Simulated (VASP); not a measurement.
MnC2: single point with PBE

Crystal: MnC2.

```
Mn C
1.0
     1.50307   -2.60358    0.00000
     4.50922    2.60358    0.00000
     0.00000    0.00000   11.71352
Mn C
4 8
Direct
  0.87521 0.04160 0.75000
  0.37521 0.54160 0.75000
  0.62479 0.45840 0.25000
  0.12479 0.95840 0.25000
  0.62480 0.12507 0.18303
  0.12480 0.62507 0.18303
  0.62480 0.12507 0.31697
  0.12480 0.62507 0.31697
  0.87520 0.37493 0.81697
  0.37520 0.87493 0.81697
  0.87520 0.37493 0.68303
  0.37520 0.87493 0.68303
```

```json
{
 "Program": "VASP 6.6.1",
 "Task": "single point",
 "Functional": "PBE",
 "Potentials or basis": "VASP PAW PBE potentials, release 64 (Mn_sv, C)",
 "Cutoff": "700 eV",
 "k mesh": "8 × 4 × 2",
 "Occupations": "gaussian, width 0.2 eV",
 "Spin": "no spin polarisation"
}
```

```
Pressure               : -0.3 GPa
Largest force          : 0.152 eV/Å
Band gap on the k mesh : zero (bands 46 and 47 overlap by 1.79 eV)
```

Forces in eV/Å, atoms in the order of the input:
```
Mn   0.066  0.038  0.000
Mn   0.066  0.038  0.000
Mn  -0.066 -0.038  0.000
Mn  -0.066 -0.038  0.000
C    0.033  0.019 -0.148
C    0.033  0.019 -0.148
C    0.033  0.019  0.148
C    0.033  0.019  0.148
C   -0.033 -0.019  0.148
C   -0.033 -0.019  0.148
C   -0.033 -0.019 -0.148
C   -0.033 -0.019 -0.148
```

Stress tensor (GPa, compression positive):
```
-0.59  0.10  0.00
 0.10 -0.71  0.00
 0.00  0.00  0.50
```

Levels at points of the mesh, in eV from the Fermi level:
| k point | band 43 | band 44 | band 45 | band 46 | band 47 | band 48 | band 49 | band 50 |
| --- | --- | --- | --- | --- | --- | --- | --- | --- |
| (0.00, 0.00, 0.00) | -1.44 | -1.37 | -0.20 | -0.20 | 0.49 | 0.55 | 0.99 | 0.99 |
| (0.50, 0.00, 0.00) | -0.78 | -0.78 | -0.26 | -0.26 | -0.18 | -0.18 | 0.17 | 0.17 |
| (0.00, 0.50, 0.00) | -1.50 | -1.50 | 1.29 | 1.29 | 1.35 | 1.35 | 2.28 | 2.28 |
| (0.50, 0.50, 0.00) | -1.39 | -1.36 | -0.21 | -0.20 | -0.20 | -0.20 | 0.49 | 0.51 |
| (0.00, 0.00, 0.50) | -1.40 | -1.40 | -0.20 | -0.20 | 0.52 | 0.52 | 0.99 | 0.99 |
| (0.50, 0.00, 0.50) | -0.78 | -0.78 | -0.22 | -0.22 | -0.22 | -0.22 | 0.17 | 0.17 |
| (0.00, 0.50, 0.50) | -1.52 | -1.52 | 1.32 | 1.32 | 1.32 | 1.32 | 2.28 | 2.28 |
| (0.50, 0.50, 0.50) | -1.40 | -1.40 | -0.20 | -0.20 | -0.20 | -0.20 | 0.52 | 0.52 |

Wall time 16 min on 1 thread of Intel(R) Xeon(R) Platinum 8488C (Sapphire Rapids), with other jobs on the host, peak memory 0.65 GiB.

Caveat: the run has no spin polarisation. Spin polarisation is off, so any magnetic state and its effect on volume and gap are missing.
